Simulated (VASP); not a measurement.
# Dy2H (P6_3/mmc) in VASP: a series of runs

The runs below take Dy2H through relaxation of cell and atoms, single point, with PBE.

All numbers are computed with VASP 6.6.1; they aren't measurements. Logs are shortened: lines on timing, memory, paths and dates and some standing lists are left out, and cuts for length are marked.

## (1) The cell of the first run

The structure is hexagonal, space group P6_3/mmc (No. 194). Conventional cell: a = 4.571 Å, b = 4.571 Å, c = 6.737 Å, α = 90.00°, β = 90.00°, γ = 120.00°. Dy (site symmetry -3m) has 2 H at 1.68 Å within 2.2 Å. Dy (site symmetry -6m2) has 3 H at 2.64 Å and 6 Dy at 3.13 Å within 3.5 Å. H (site symmetry -6m2) has 2 Dy at 1.68 Å within 2.2 Å.

The cell was generated, and may not be a known phase.

## (2) Relaxation of cell and atoms, PBE

File INCAR:

```
SYSTEM = Dy2H
PREC = Accurate
ENCUT = 500
EDIFF = 1E-7
ISMEAR = 0
SIGMA = 0.2
LREAL = .FALSE.
LASPH = .TRUE.
NELM = 200
ALGO = Normal
ISIF = 3
LWAVE = .FALSE.
LCHARG = .FALSE.
GGA = PE
IBRION = 2
NSW = 36
EDIFFG = -0.08
GGA_COMPAT = .FALSE.
NELMIN = 4
LMAXMIX = 6
```

File KPOINTS:

```
regular mesh
0
G
  4 4 3
  0 0 0
```

File POSCAR:

```
Dy2H
1.0
    4.5712381800      0.0000000000      0.0000000000
   -2.2856190900      3.9588083900      0.0000000000
    0.0000000000      0.0000000000      6.7373838000
Dy H
4 2
Direct
    0.0000000000      0.0000000000      0.0000000000
    0.0000000000      0.0000000000      0.5000000000
    0.3333333300      0.6666666700      0.7500000000
    0.6666666700      0.3333333300      0.2500000000
    0.0000000000      0.0000000000      0.2500000000
    0.0000000000      0.0000000000      0.7500000000
```

Potentials or basis: VASP PAW PBE potentials, release 64 (Dy_3, H), 4f in core.

The run is started by

```
cat potpaw_PBE.64/Dy_3/POTCAR potpaw_PBE.64/H/POTCAR > POTCAR
mpirun -np 1 vasp_std > vasp.out
```

OUTCAR:

```text
SYSTEM = Dy2H
   PREC = Accurate
   ENCUT = 500
   EDIFF = 1E-7
   ISMEAR = 0
   LREAL = .FALSE.
   LASPH = .TRUE.
   NELM = 200
   ISIF = 3
   GGA = PE
   IBRION = 2
   NSW = 36
   EDIFFG = -0.08
   NELMIN = 4

 ion  position               nearest neighbor table
   1  0.000  0.000  0.000-   5 1.68   6 1.68   3 3.13   4 3.13   3 3.13   4 3.13   4 3.13   3 3.13
                             2 3.37   2 3.37
   2  0.000  0.000  0.500-   5 1.68   6 1.68   3 3.13   4 3.13   3 3.13   4 3.13   4 3.13   3 3.13
                             1 3.37   1 3.37
   3  0.333  0.667  0.750-   1 3.13   2 3.13   1 3.13   2 3.13   1 3.13   2 3.13
   4  0.667  0.333  0.250-   1 3.13   2 3.13   1 3.13   2 3.13   1 3.13   2 3.13
   5  0.000  0.000  0.250-   1 1.68   2 1.68
   6  0.000  0.000  0.750-   1 1.68   2 1.68

  LATTYP: Found a hexagonal cell.
 ALAT       =     4.5712381800
 C/A-ratio  =     1.4738640899

  Lattice vectors:

 A1 = (   4.5712381800,   0.0000000000,   0.0000000000)
 A2 = (  -2.2856190900,   3.9588083900,   0.0000000000)
 A3 = (   0.0000000000,   0.0000000000,   6.7373838000)

Analysis of symmetry for initial positions (statically):
=====================================================================
 Subroutine PRICEL returns:
 Original cell was already a primitive cell.

 Routine SETGRP: Setting up the symmetry group for a
 hexagonal supercell.

 Subroutine GETGRP returns: Found 24 space group operations
 (whereof 12 operations were pure point group operations)
 out of a pool of 24 trial point group operations.

The static configuration has the point symmetry D_3d.
 The point group associated with its full space group is D_6h.

Analysis of symmetry for dynamics (positions and initial velocities):
=====================================================================
 Subroutine PRICEL returns:
 Original cell was already a primitive cell.

 Routine SETGRP: Setting up the symmetry group for a
 hexagonal supercell.

 Subroutine GETGRP returns: Found 24 space group operations
 (whereof 12 operations were pure point group operations)
 out of a pool of 24 trial point group operations.

The dynamic configuration has the point symmetry D_3d.
 The point group associated with its full space group is D_6h.

 Subroutine INISYM returns: Found 24 space group operations
 (whereof 12 operations are pure point group operations),
 and found     1 'primitive' translations

----------------------------------------------------------------------------------------

                                     Primitive cell

  volume of cell :     121.9241

  direct lattice vectors                    reciprocal lattice vectors
     4.571238180  0.000000000  0.000000000     0.218759111  0.126300632  0.000000000
    -2.285619090  3.958808390  0.000000000     0.000000000  0.252601263  0.000000000
     0.000000000  0.000000000  6.737383800     0.000000000  0.000000000  0.148425565

  length of vectors
     4.571238180  4.571238179  6.737383800     0.252601263  0.252601263  0.148425565

  position of ions in fractional coordinates (direct lattice)
     0.000000000  0.000000000  0.000000000
     0.000000000  0.000000000  0.500000000
     0.333333330  0.666666670  0.750000000
     0.666666670  0.333333330  0.250000000
     0.000000000  0.000000000  0.250000000
     0.000000000  0.000000000  0.750000000

  ion indices of the primitive-cell ions
   primitive index   ion index
                 1           1
                 2           2
                 3           3
                 4           4
                 5           5
                 6           6

----------------------------------------------------------------------------------------

 KPOINTS: regular mesh

Automatic generation of k-mesh.
 Grid dimensions read from file:
 generate k-points for:    4    4    3

 Generating k-lattice:

  Cartesian coordinates                     Fractional coordinates (reciprocal lattice)
     0.054689778  0.031575158  0.000000000     0.250000000 -0.000000000  0.000000000
     0.000000000  0.063150316  0.000000000     0.000000000  0.250000000  0.000000000
     0.000000000  0.000000000  0.049475188     0.000000000  0.000000000  0.333333333

  Length of vectors
     0.063150316  0.063150316  0.049475188

  Shift w.r.t. Gamma in fractional coordinates (k-lattice)
     0.000000000  0.000000000  0.000000000

 Subroutine IBZKPT returns following result:
 ===========================================

 Found      8 irreducible k-points:

 Following reciprocal coordinates:
            Coordinates               Weight
  0.000000  0.000000  0.000000      1.000000
  0.250000  0.000000  0.000000      6.000000
  0.500000  0.000000  0.000000      3.000000
  0.250000  0.250000  0.000000      6.000000
  0.000000  0.000000  0.333333      2.000000
  0.250000  0.000000  0.333333     12.000000
  0.500000  0.000000  0.333333      6.000000
  0.250000  0.250000  0.333333     12.000000
   k-points           NKPTS =      8   k-points in BZ     NKDIM =      8   number of bands    NBANDS=     23
   number of dos      NEDOS =    301   number of ions     NIONS =      6
   total plane-waves  NPLWV =  64800
   dimension x,y,z NGX =    36 NGY =   36 NGZ =   50
   dimension x,y,z NGXF=    72 NGYF=   72 NGZF=  100
   ions per type =               4   2
   NGX,Y,Z   is equivalent  to a cutoff of  13.09, 13.09, 12.34 a.u.
   NGXF,Y,Z  is equivalent  to a cutoff of  26.18, 26.18, 24.68 a.u.
 SYSTEM =  Dy2H
   PREC   = accura    normal or accurate (medium, high low for compatibility)
   ISTART =      0    job   : 0-new  1-cont  2-samecut
   ICHARG =      2    charge: 1-file 2-atom 10-const
   ISPIN  =      1    spin polarized calculation?
   LNONCOLLINEAR =      F non collinear calculations
   LSORBIT =      F    spin-orbit coupling
   LASPH  =      T    aspherical Exc in radial PAW
   ENCUT  =  500.0 eV  36.75 Ry    6.06 a.u.   8.33  8.33 12.28*2*pi/ulx,y,z
   NELM   =    200;   NELMIN=  4; NELMDL= -5     # of ELM steps
   EDIFF  = 0.1E-06   stopping-criterion for ELM
   LREAL  =      F    real-space projection
   EDIFFG = -.8E-01   stopping-criterion for IOM
   NSW    =     36    number of steps for IOM
   IBRION =      2    ionic relax: 0-MD 1-quasi-New 2-CG
   NFREE  =      1    steps in history (QN), initial steepest desc. (CG)
   ISIF   =      3    stress and relaxation
   ISYM   =      2    0-nonsym 1-usesym 2-fastsym
   POTIM  = 0.5000    time-step for ionic-motion
   TEBEG  =    0.0;   TEEND  =   0.0 temperature during run
   PSTRESS=    0.0 pullay stress
   NELECT =      38.0000    total number of electrons
   NUPDOWN=      -1.0000    fix difference up-down
   EMIN   =  10.00;   EMAX   =-10.00  energy-range for DOS
   EFERMI =   0.00;   METHOD = LEGACY
   ISMEAR =     0;   SIGMA  =   0.20  broadening in eV -4-tet -1-fermi 0-gaus
   EFERMI_NEDOS =   21; number of points for ismear=-14 and -15
   IALGO  =     38    algorithm
   IMIX   =      4    mixing-type and parameters
     AMIX     =   0.40;   BMIX     =  1.00
     AMIX_MAG =   1.60;   BMIX_MAG =  1.00
  volume/ion in A,a.u.               =      20.32       137.13
  Fermi-wavevector in a.u.,A,eV,Ry     =   1.109957  2.097515 16.762440  1.232005
  Thomas-Fermi vector in A             =   2.246503
   LORBIT       =      0    0 simple, 1 ext, 2 COOP (PROOUT), +10 PAW based schemes
   GGA     = PE    functional components
   LHFCALC =     F    Hartree Fock is set to
   AEXX    =    0.0000 exact exchange contribution
   IVDW    =     0    specifies the selected vdW correction
   LEPSILON=     F    determine dielectric tensor
   LRPA    =     F    only Hartree local field effects (RPA)
 conjugate gradient relaxation of ions
 non-spin polarized calculation
 Gauss-broadening in eV      SIGMA  =   0.20
  energy-cutoff  :      500.00
  volume of cell :      121.92
 maximum number of plane-waves:      3108
 NGX is ok and might be reduce to    36

--------------------------------------- Ionic step        1  -------------------------------------------

 number of electron      38.0000004 magnetization

 Free energy of the ion-electron system (eV)
  ---------------------------------------------------
  ext. energy  EPLUGINS =         0.00000000
  ---------------------------------------------------
  free energy    TOTEN  =       -19.46582940 eV

  energy without entropy =      -19.37144567  energy(sigma->0) =      -19.41863753

------------------------ aborting loop because EDIFF is reached ----------------------------------------

  FORCE on cell =-STRESS in cart. coord.  units (eV):
  Direction    XX          YY          ZZ          XY          YZ          ZX
  --------------------------------------------------------------------------------------
  -------------------------------------------------------------------------------------
  Total        1.5073951      1.5073951     42.5656682     -0.0000000     -0.0000000      0.0000000
  in kB       19.8083385     19.8083385    559.3458460     -0.0000000     -0.0000000      0.0000000
  external PRESSURE =     199.6541743 kB  Pullay stress =       0.0000000 kB
[... 101 lines left out ...]
  FREE ENERGIE OF THE ION-ELECTRON SYSTEM (eV)
  ---------------------------------------------------
  free  energy   TOTEN  =       -23.8033004176 eV

  energy  without entropy=      -23.6478174081  energy(sigma->0) =      -23.72555891

[... ionic steps 4 to 10 ...]

--------------------------------------- Ionic step       11  -------------------------------------------

 number of electron      38.0000028 magnetization

 E-fermi :   3.7770     XC(G=0): -10.3300

 val. band max:        3.6763610083   @ k =   0.2500   0.0000   0.0000
 cond. band min:       3.8806661793   @ k =   0.2500   0.0000   0.3333
 fundamental gap:      0.2043051710
 Fermi energy:         3.7770027544

 k-point     1 :       0.0000    0.0000    0.0000
  band No.  band energies     occupation
      1     -20.1114      2.00000
      2     -19.7841      2.00000
      3     -19.3532      2.00000
      4     -19.3474      2.00000
      5     -19.3474      2.00000
      6     -19.3044      2.00000
[... 234 lines left out ...]
  energy  without entropy=      -25.9319913407  energy(sigma->0) =      -25.97518741

--------------------------------------- Ionic step       12  -------------------------------------------

 number of electron      37.9999959 magnetization

 E-fermi :   3.3831     XC(G=0):  -9.9935

 val. band max:        3.2907222518   @ k =   0.2500   0.0000   0.0000
 cond. band min:       3.4863191940   @ k =   0.2500   0.0000   0.3333
 fundamental gap:      0.1955969422
 Fermi energy:         3.3830762828

 k-point     1 :       0.0000    0.0000    0.0000
  band No.  band energies     occupation
      1     -20.5516      2.00000
      2     -20.3289      2.00000
      3     -19.9617      2.00000
      4     -19.9617      2.00000
      5     -19.9393      2.00000
      6     -19.9393      2.00000
[... 234 lines left out ...]
  energy  without entropy=      -26.2214683780  energy(sigma->0) =      -26.26234806

--------------------------------------- Ionic step       13  -------------------------------------------

 number of electron      37.9999994 magnetization

 Free energy of the ion-electron system (eV)
  ---------------------------------------------------
  ext. energy  EPLUGINS =         0.00000000
  ---------------------------------------------------
  free energy    TOTEN  =       -26.33628978 eV

  energy without entropy =      -26.25617967  energy(sigma->0) =      -26.29623473

 E-fermi :   3.1663     XC(G=0):  -9.8045

 val. band max:        3.0945464371   @ k =   0.2500   0.0000   0.0000
 cond. band min:       3.2719454975   @ k =   0.2500   0.0000   0.3333
 fundamental gap:      0.1773990604
 Fermi energy:         3.1662685492

 k-point     1 :       0.0000    0.0000    0.0000
  band No.  band energies     occupation
      1     -20.8183      2.00000
      2     -20.6436      2.00000
      3     -20.3130      2.00000
      4     -20.3130      2.00000
      5     -20.2977      2.00000
      6     -20.2977      2.00000
[... 230 lines left out ...]
  FREE ENERGIE OF THE ION-ELECTRON SYSTEM (eV)
  ---------------------------------------------------
  free  energy   TOTEN  =       -26.3362897833 eV

  energy  without entropy=      -26.2561796747  energy(sigma->0) =      -26.29623473

 reached required accuracy - stopping structural energy minimisation
```

Wall time 6.2 min (1 thread of Intel Xeon Platinum 8259CL at 2.50GHz (Skylake/Cascade Lake), shared host); peak memory 0.25 GiB.

What came out:

* Free energy: -26.3363 eV
* Relaxed volume: 22.34 Å³/atom
* Relaxed cell: a = 3.748 Å, b = 3.748 Å, c = 11.022 Å, α = 90.00°, β = 90.00°, γ = 120.00°
* Space group after relaxing (to 0.1 Å): P6_3/mmc (No. 194)
* Energy gained by relaxing: 1145.1 meV/atom
* Ionic steps: 13
* Pressure after relaxing: -0.4 GPa
* Band gap on the k mesh: zero (bands 19 and 20 overlap by 1.35 eV)

The path:
| step | energy change (eV) | largest force (eV/Å) | pressure (GPa) | volume (Å³) |
| --- | --- | --- | --- | --- |
| 1 | 0.0000 | 0.0000 | 19.97 | 121.92 |
| 2 | -4.3010 | 0.0000 | -5.80 | 167.64 |
| 3 | -4.3375 | 0.0000 | -3.34 | 156.68 |
| 4 | -4.3574 | 0.0000 | -4.56 | 161.49 |
| 5 | -5.0938 | 0.0000 | -3.20 | 147.64 |
| 6 | -5.6938 | 0.0000 | 14.71 | 107.81 |
| 7 | -5.9488 | 0.0000 | 2.46 | 126.28 |
| 8 | -6.0336 | 0.0000 | 5.50 | 120.13 |
| 9 | -6.4261 | 0.0000 | 5.98 | 119.48 |
| 10 | -6.4303 | 0.0000 | 9.00 | 117.08 |
| 11 | -6.5526 | 0.0000 | 7.33 | 118.30 |
| 12 | -6.8374 | 0.0000 | 2.10 | 128.07 |
| 13 | -6.8705 | 0.0000 | -0.35 | 134.06 |

Final structure:
```yaml
crystal:
  lattice:
    - [3.74766, 0.00000, 0.00000]
    - [-1.87383, 3.24557, 0.00000]
    - [0.00000, 0.00000, 11.02188]
  atoms:
    - { symbol: Dy, position: [0.00000, 0.00000, 0.00000] }
    - { symbol: Dy, position: [0.00000, 0.00000, 0.50000] }
    - { symbol: Dy, position: [0.33333, 0.66667, 0.75000] }
    - { symbol: Dy, position: [0.66667, 0.33333, 0.25000] }
    - { symbol: H, position: [0.00000, 0.00000, 0.25000] }
    - { symbol: H, position: [0.00000, 0.00000, 0.75000] }
```

Levels at points of the mesh, in eV from the Fermi level:
```csv
k point,band 15,band 16,band 17,band 18,band 19,band 20,band 21,band 22,band 23
"(0.00, 0.00, 0.00)",-3.48,-3.47,0.30,0.75,0.87,0.87,1.21,1.21,1.44
"(0.50, 0.00, 0.00)",-2.14,-1.70,-1.56,-0.84,-0.40,-0.38,0.62,0.97,1.05
```

Caveat: the k points lie up to 0.48 Å⁻¹ apart in the final cell, too coarse for converged energies and pressures of a metal; a cell axis changed by over 15 % at a fixed basis, so the end point is rough; spin-orbit coupling is left out, which moves the levels of the heavy elements; the 4f electrons are frozen in the core, so they carry no moment and show no levels.

## (3) Single point, PBE

This run uses another cell than the first one, of 22.20 Å³/atom.

File INCAR:

```
SYSTEM = Dy2H
PREC = Accurate ; ENCUT = 500
EDIFF = 1E-6 ; ISMEAR = 0
SIGMA = 0.1 ; LREAL = .False.
LASPH = .True. ; NELM = 200
ALGO = Normal ; ISIF = 2
LWAVE = .False. ; LCHARG = .True.
GGA = PE ; LELF = .True.
LVHAR = .True. ; NBANDS = 28
GGA_COMPAT = .False. ; LMAXMIX = 6
```

File KPOINTS:

```
Automatic mesh
0
Gamma
  6 6 2
  0 0 0
```

File POSCAR:

```
Dy2H
1.0
    3.7295670436      0.0000000000      0.0000000000
   -1.8647835218      3.2298998049      0.0000000000
    0.0000000000      0.0000000000     11.0564897214
Dy H
4 2
Direct
    0.0000000000      0.0000000000      0.0000000000
    0.0000000000      0.0000000000      0.5000000000
    0.3333333333      0.6666666667      0.7500000000
    0.6666666667      0.3333333333      0.2500000000
    0.0000000000      0.0000000000      0.2500000000
    0.0000000000      0.0000000000      0.7500000000
```

Potentials or basis: VASP PAW PBE potentials, release 64 (Dy_3, H), 4f in core.

The run is started by

```
cat potpaw_PBE.64/Dy_3/POTCAR potpaw_PBE.64/H/POTCAR > POTCAR
mpirun -np 1 vasp_std > vasp.out
```

Run time: 27 s. Hardware: 1 thread of Intel Xeon 6975P-C (Granite Rapids), shared host; peak memory 0.25 GiB.

It converged, with:

```
Free energy            : -26.4426 eV
Pressure               : 0.3 GPa
Band gap on the k mesh : zero (bands 19 and 20 overlap by 1.76 eV)
```

Stress tensor (GPa, compression positive):
```
0.24 0.00 0.00
0.00 0.24 0.00
0.00 0.00 0.37
```

Levels at points of the mesh, in eV from the Fermi level:
| k point | band 15 | band 16 | band 17 | band 18 | band 19 | band 20 | band 21 | band 22 | band 23 | band 24 |
| --- | --- | --- | --- | --- | --- | --- | --- | --- | --- | --- |
| (0.00, 0.00, 0.00) | -3.38 | -3.37 | 0.42 | 0.88 | 1.06 | 1.06 | 1.31 | 1.37 | 1.37 | 1.62 |
| (0.50, 0.00, 0.00) | -2.01 | -1.58 | -1.41 | -0.66 | -0.30 | -0.24 | 0.74 | 1.16 | 1.21 | 2.03 |
| (0.00, 0.00, 0.50) | -3.35 | -3.35 | 0.72 | 0.72 | 1.28 | 1.28 | 1.28 | 1.28 | 1.65 | 1.65 |
| (0.50, 0.00, 0.50) | -1.70 | -1.70 | -1.23 | -1.23 | -0.24 | -0.24 | 1.33 | 1.33 | 1.54 | 1.54 |

Caveat: spin-orbit coupling is left out, which moves the levels of the heavy elements; the 4f electrons are frozen in the core, so they carry no moment and show no levels. Spin polarisation is off, so any magnetic state and its effect on volume and gap are missing.

The gap in the log of VASP goes by the Fermi energy; the results here count the filled bands.